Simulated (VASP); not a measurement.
# Au (R-3m) in VASP: a series of runs

The runs below take Au through single point, with PBEsol.

Everything below comes from runs of VASP 6.6.1. Logs are shortened: lines on timing, memory, paths and dates and some standing lists are left out, and cuts for length are marked.

## 1. The cell of the first run

The structure is trigonal, space group R-3m (No. 166). The conventional cell has a = 3.149 Å, b = 3.149 Å, c = 6.099 Å, α = 90.00°, β = 90.00°, γ = 120.00°. Within 3.6 Å of Au (site symmetry -3m) lie 12 Au at 2.73 to 3.15 Å.

## 2. Single point, PBEsol

INCAR

```
SYSTEM = Au
ALGO = Normal ; EDIFF = 1E-6
ENCUT = 500 ; GGA = PS
GGA_COMPAT = .False. ; ISIF = 2
ISMEAR = 0 ; LASPH = .True.
LCHARG = .False. ; LREAL = .False.
LWAVE = .False. ; NBANDS = 12
NELM = 120 ; PREC = Accurate
SIGMA = 0.1
```

KPOINTS

```
k-points
0
Gamma
  9 9 9
  0 0 0
```

POSCAR

```
Au
1.0
    1.5744115977      0.9089869598      2.0330835744
   -1.5744115977      0.9089869598      2.0330835744
    0.0000000000     -1.8179739195      2.0330835744
Au
1
Direct
    0.0000000000      0.0000000000      0.0000000000
```

Potentials or basis: VASP PAW PBE potentials, release 64 (Au).

Launch:

```
$ cat potpaw_PBE.64/Au/POTCAR > POTCAR
$ mpirun -np 1 vasp_std > vasp.out
```

OUTCAR:

```text
SYSTEM = Au
   EDIFF = 1E-6
   ENCUT = 500
   GGA = PS
   ISIF = 2
   ISMEAR = 0
   LASPH = .True.
   LREAL = .False.
   NELM = 120
   PREC = Accurate

 ion  position               nearest neighbor table
   1  0.000  0.000  0.000-

  LATTYP: Found a trigonal (rhomboedric) cell.
 ALAT       =     2.7273536611
 COS(alpha) =     0.3335253405

  Lattice vectors:

 A1 = (   1.5744115977,   0.9089869598,   2.0330835744)
 A2 = (  -1.5744115977,   0.9089869598,   2.0330835744)
 A3 = (   0.0000000000,  -1.8179739195,   2.0330835744)

Analysis of symmetry for initial positions (statically):
=====================================================================
 Subroutine PRICEL returns:
 Original cell was already a primitive cell.

 Routine SETGRP: Setting up the symmetry group for a
 trigonal (rhombohedral) supercell.

 Subroutine GETGRP returns: Found 12 space group operations
 (whereof 12 operations were pure point group operations)
 out of a pool of 12 trial point group operations.

The static configuration has the point symmetry D_3d.

Analysis of symmetry for dynamics (positions and initial velocities):
=====================================================================
 Subroutine PRICEL returns:
 Original cell was already a primitive cell.

 Routine SETGRP: Setting up the symmetry group for a
 trigonal (rhombohedral) supercell.

 Subroutine GETGRP returns: Found 12 space group operations
 (whereof 12 operations were pure point group operations)
 out of a pool of 12 trial point group operations.

The dynamic configuration has the point symmetry D_3d.

 Subroutine INISYM returns: Found 12 space group operations
 (whereof 12 operations are pure point group operations),
 and found     1 'primitive' translations

----------------------------------------------------------------------------------------

                                     Primitive cell

  volume of cell :      17.4575

  direct lattice vectors                    reciprocal lattice vectors
     1.574411598  0.908986960  2.033083574     0.317578961  0.183354299  0.163954565
    -1.574411598  0.908986960  2.033083574    -0.317578961  0.183354299  0.163954565
     0.000000000 -1.817973919  2.033083574     0.000000000 -0.366708598  0.163954565

  length of vectors
     2.727353661  2.727353661  2.727353661     0.401691791  0.401691791  0.401691791

  position of ions in fractional coordinates (direct lattice)
     0.000000000  0.000000000  0.000000000

  ion indices of the primitive-cell ions
   primitive index   ion index
                 1           1

----------------------------------------------------------------------------------------

 KPOINTS: k-points

Automatic generation of k-mesh.
 Grid dimensions read from file:
 generate k-points for:    9    9    9

 Generating k-lattice:

  Cartesian coordinates                     Fractional coordinates (reciprocal lattice)
     0.035286551  0.020372700  0.018217174     0.111111111 -0.000000000 -0.000000000
    -0.035286551  0.020372700  0.018217174    -0.000000000  0.111111111 -0.000000000
     0.000000000 -0.040745400  0.018217174     0.000000000  0.000000000  0.111111111

  Length of vectors
     0.044632421  0.044632421  0.044632421

  Shift w.r.t. Gamma in fractional coordinates (k-lattice)
     0.000000000  0.000000000  0.000000000

 Subroutine IBZKPT returns following result:
 ===========================================

 Found     85 irreducible k-points:

 Following reciprocal coordinates:
            Coordinates               Weight
  0.000000  0.000000  0.000000      1.000000
  0.111111 -0.000000  0.000000      6.000000
  0.222222  0.000000  0.000000      6.000000
  0.333333 -0.000000  0.000000      6.000000
  0.444444  0.000000  0.000000      6.000000
  0.111111  0.111111  0.000000      6.000000
[... 16 lines left out ...]
 -0.333333  0.333333  0.000000      6.000000
  0.444444  0.444444  0.000000      6.000000
 [... further k-points ...]
   k-points           NKPTS =     85   k-points in BZ     NKDIM =     85   number of bands    NBANDS=     12
   number of dos      NEDOS =    301   number of ions     NIONS =      1
   total plane-waves  NPLWV =   8000
   dimension x,y,z NGX =    20 NGY =   20 NGZ =   20
   dimension x,y,z NGXF=    40 NGYF=   40 NGZF=   40
   ions per type =               1
   NGX,Y,Z   is equivalent  to a cutoff of  12.19, 12.19, 12.19 a.u.
   NGXF,Y,Z  is equivalent  to a cutoff of  24.38, 24.38, 24.38 a.u.
 SYSTEM =  Au
   PREC   = accura    normal or accurate (medium, high low for compatibility)
   ISTART =      0    job   : 0-new  1-cont  2-samecut
   ICHARG =      2    charge: 1-file 2-atom 10-const
   ISPIN  =      1    spin polarized calculation?
   LNONCOLLINEAR =      F non collinear calculations
   LSORBIT =      F    spin-orbit coupling
   LASPH  =      T    aspherical Exc in radial PAW
   ENCUT  =  500.0 eV  36.75 Ry    6.06 a.u.   4.97  4.97  4.97*2*pi/ulx,y,z
   NELM   =    120;   NELMIN=  2; NELMDL= -5     # of ELM steps
   EDIFF  = 0.1E-05   stopping-criterion for ELM
   LREAL  =      F    real-space projection
   EDIFFG = 0.1E-04   stopping-criterion for IOM
   NSW    =      0    number of steps for IOM
   IBRION =     -1    ionic relax: 0-MD 1-quasi-New 2-CG
   NFREE  =      0    steps in history (QN), initial steepest desc. (CG)
   ISIF   =      2    stress and relaxation
   ISYM   =      2    0-nonsym 1-usesym 2-fastsym
   POTIM  = 0.5000    time-step for ionic-motion
   TEBEG  =    0.0;   TEEND  =   0.0 temperature during run
   PSTRESS=    0.0 pullay stress
   NELECT =      11.0000    total number of electrons
   NUPDOWN=      -1.0000    fix difference up-down
   EMIN   =  10.00;   EMAX   =-10.00  energy-range for DOS
   EFERMI =   0.00;   METHOD = LEGACY
   ISMEAR =     0;   SIGMA  =   0.10  broadening in eV -4-tet -1-fermi 0-gaus
   EFERMI_NEDOS =   21; number of points for ismear=-14 and -15
   IALGO  =     38    algorithm
   IMIX   =      4    mixing-type and parameters
     AMIX     =   0.40;   BMIX     =  1.00
     AMIX_MAG =   1.60;   BMIX_MAG =  1.00
  volume/ion in A,a.u.               =      17.46       117.81
  Fermi-wavevector in a.u.,A,eV,Ry     =   1.403497  2.652225 26.800820  1.969805
  Thomas-Fermi vector in A             =   2.526153
   LORBIT       =      0    0 simple, 1 ext, 2 COOP (PROOUT), +10 PAW based schemes
   GGA     = PS    functional components
   LHFCALC =     F    Hartree Fock is set to
   AEXX    =    0.0000 exact exchange contribution
   IVDW    =     0    specifies the selected vdW correction
   LEPSILON=     F    determine dielectric tensor
   LRPA    =     F    only Hartree local field effects (RPA)
 non-spin polarized calculation
 Gauss-broadening in eV      SIGMA  =   0.10
  energy-cutoff  :      500.00
  volume of cell :       17.46
 maximum number of plane-waves:       455
   NGX =  9   NGY =  9   NGZ =  9

 number of electron      10.9999999 magnetization

 Free energy of the ion-electron system (eV)
  ---------------------------------------------------
  ext. energy  EPLUGINS =         0.00000000
  ---------------------------------------------------
  free energy    TOTEN  =        -3.80292375 eV

  energy without entropy =       -3.79846935  energy(sigma->0) =       -3.80069655

 E-fermi :   8.6191     XC(G=0): -12.7051

 val. band max:        8.6017714406   @ k =   0.4444   0.3333   0.2222
 cond. band min:       8.6882482152   @ k =   0.4444   0.3333   0.0000
 fundamental gap:      0.0864767747
 Fermi energy:         8.6190871269

 k-point     1 :       0.0000    0.0000    0.0000
  band No.  band energies     occupation
      1      -0.8047      2.00000
      2       3.1571      2.00000
      3       3.1571      2.00000
      4       5.7722      2.00000
      5       6.2155      2.00000
      6       6.2155      2.00000
      7      22.8257      0.00000
      8      25.2430      0.00000
      9      25.2430      0.00000
     10      31.4743      0.00000
     11      33.4961      0.00000
     12      34.2578      0.00000

 k-point     2 :       0.1111   -0.0000    0.0000
  band No.  band energies     occupation
      1      -0.4355      2.00000
      2       3.1959      2.00000
      3       3.2729      2.00000
      4       5.7727      2.00000
      5       6.1267      2.00000
      6       6.1790      2.00000
      7      22.6425      0.00000
      8      23.9011      0.00000
      9      25.8398      0.00000
     10      32.0030      0.00000
     11      32.2475      0.00000
     12      32.7686      0.00000

 k-point     3 :       0.2222    0.0000    0.0000
  band No.  band energies     occupation
      1       0.4851      2.00000
      2       3.2472      2.00000
      3       3.6764      2.00000
      4       5.8349      2.00000
      5       5.9915      2.00000
      6       6.1757      2.00000
      7      19.3062      0.00000
      8      24.2550      0.00000
      9      27.1346      0.00000
     10      30.0207      0.00000
     11      30.5415      0.00000
     12      32.9039      0.00000
[... 286 lines left out ...]
 k-point    23 :      -0.3333    0.3333    0.0000
  band No.  band energies     occupation
      1       2.4186      2.00000
      2       3.3263      2.00000
      3       4.8160      2.00000
      4       6.0787      2.00000
      5       6.3541      2.00000
      6       9.6577      0.00000
      7      14.9565      0.00000
      8      16.2352      0.00000
      9      25.5443      0.00000
     10      27.8750      0.00000
     11      31.7115      0.00000
     12      33.3781      0.00000

 k-point    24 :       0.4444    0.4444    0.0000
  band No.  band energies     occupation
      1       1.9988      2.00000
      2       2.2804      2.00000
      3       6.4294      2.00000
      4       6.7091      2.00000
      5       7.6140      2.00000
      6       9.2295      0.00000
      7      16.0811      0.00000
      8      16.5807      0.00000
      9      22.3508      0.00000
     10      24.2510      0.00000
     11      30.3920      0.00000
     12      34.6273      0.00000

 [... further k-points ...]
[... 5 lines left out ...]
  --------------------------------------------------------------------------------------
  -------------------------------------------------------------------------------------
  Total       -0.0228642     -0.0228642      1.0250759      0.0000000      0.0000000      0.0000000
  in kB       -2.0983788     -2.0983788     94.0771544      0.0000000      0.0000000      0.0000000
  external PRESSURE =      29.9601322 kB  Pullay stress =       0.0000000 kB

 VOLUME and BASIS-vectors are now :
 -----------------------------------------------------------------------------
  energy-cutoff  :      500.00
  volume of cell :       17.46
      direct lattice vectors                 reciprocal lattice vectors
     1.574411598  0.908986960  2.033083574     0.317578961  0.183354299  0.163954565
    -1.574411598  0.908986960  2.033083574    -0.317578961  0.183354299  0.163954565
     0.000000000 -1.817973919  2.033083574     0.000000000 -0.366708598  0.163954565

 POSITION                                       TOTAL-FORCE (eV/Angst)
 -----------------------------------------------------------------------------------
      0.00000      0.00000      0.00000         0.000000     -0.000000      0.000000
 -----------------------------------------------------------------------------------
    total drift:                                0.000000      0.000000      0.000000

  FREE ENERGIE OF THE ION-ELECTRON SYSTEM (eV)
  ---------------------------------------------------
  free  energy   TOTEN  =        -3.8029237521 eV

  energy  without entropy=       -3.7984693465  energy(sigma->0) =       -3.80069655
```

Wall time 9.8 s (1 thread of Intel Xeon 6975P-C (Granite Rapids), shared host); peak memory 0.13 GiB.

What came out:

| Property | Result |
| --- | --- |
| Free energy | -3.8029 eV |
| Pressure | 3.0 GPa |
| Band gap on the k mesh | zero (an odd number of electrons rules out a gap without spin polarisation) |

Levels at points of the mesh, in eV from the Fermi level:
| k point | band 4 | band 5 | band 6 | band 7 | band 8 | band 9 |
| --- | --- | --- | --- | --- | --- | --- |
| (0.00, 0.00, 0.00) | -2.85 | -2.40 | -2.40 | 14.21 | 16.62 | 16.62 |

Caveat: the PAW data sets were made with another functional, which shifts forces and pressure a little; spin-orbit coupling is left out, which moves the levels of the heavy elements.

(Continued in part 2 of 2.)
